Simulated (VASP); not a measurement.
A run of VASP 6.6.1:

File INCAR:

```
PREC     = Accurate       # precision mode
ENCUT    = 520            # plane-wave cutoff, eV
EDIFF    = 1E-6           # SCF threshold, eV
ISMEAR   = -1             # smearing method
SIGMA    = 0.01           # smearing width, eV
LREAL    = F              # projectors in reciprocal space
LASPH    = T              # aspherical terms in the spheres
NELM     = 120            # most SCF steps
ALGO     = Normal         # electronic algorithm
ISIF     = 2              # what is computed and relaxed
LWAVE    = F              # write WAVECAR
LCHARG   = F              # write CHGCAR
NELECT   = 154.0        
NBANDS   = 94             # bands
GGA_COMPAT= F
```

Contents of KPOINTS:

```
Automatic mesh
0
Gamma
  1 1 1
  0.25 0.25 0.25
```

Contents of POSCAR:

```
Hf3CuSi4O16
1.0
    6.6465279248      0.0000000000      0.0000000000
    0.0000000000      6.6465279248      0.0000000000
    0.0000000000      0.0000000000      6.0147349639
Hf Cu Si O
3 1 4 16
Direct
   -0.0017555038      0.0005132765      0.0025143624
   -0.0043133456      0.4992811094      0.2559603926
    0.4996366488     -0.0004560280      0.7527323274
    0.4827714025      0.5012007396      0.4422288530
    0.0064639633      0.5001026711      0.7505935890
    0.4982728071      0.0012800663      0.2522369315
   -0.0005684885     -0.0004733476      0.5026354031
    0.4978161557      0.5005755731     -0.0092025543
    0.0005274588      0.8172047082      0.3198866529
    0.5057835686      0.3017286514      0.8404197271
    0.1895259000      0.4992812512      0.5644553306
    0.6878081322      0.0018723142      0.0783260547
    0.3124305469      0.0009247685      0.0730953944
    0.8282552620      0.5018935575      0.5649707372
    0.0012213637      0.1831177473      0.3214217986
    0.5097766329      0.7005065095      0.8434217421
    0.3022461294      0.5027337797      0.1592432565
    0.8162752082     -0.0005153456      0.6835487512
   -0.0030784299      0.6841930216      0.9327440389
    0.4971909155      0.1843219375      0.4353088548
   -0.0016213221      0.3153195139      0.9318128870
    0.4942874050      0.8183139452      0.4357643726
    0.1816133411     -0.0014559333      0.6853509769
    0.6786242858      0.4965486125      0.1842545496
```

Potentials or basis: VASP PAW LDA potentials, release 64 (Hf_pv, Cu, Si, O).

Launch:

```sh
$ cat potpaw_LDA.64/Hf_pv/POTCAR potpaw_LDA.64/Cu/POTCAR potpaw_LDA.64/Si/POTCAR potpaw_LDA.64/O/POTCAR > POTCAR
$ mpirun -np 1 vasp_std > vasp.out
```

Hardware: 1 thread of Intel(R) Xeon(R) Processor (Emerald Rapids) (shared host).

Estimate the wall time of this run.

It took 8.4 min on 1 thread of Intel(R) Xeon(R) Processor (Emerald Rapids) (shared host), peak memory 0.32 GiB. Counts: scf iterations 27, k points 4.
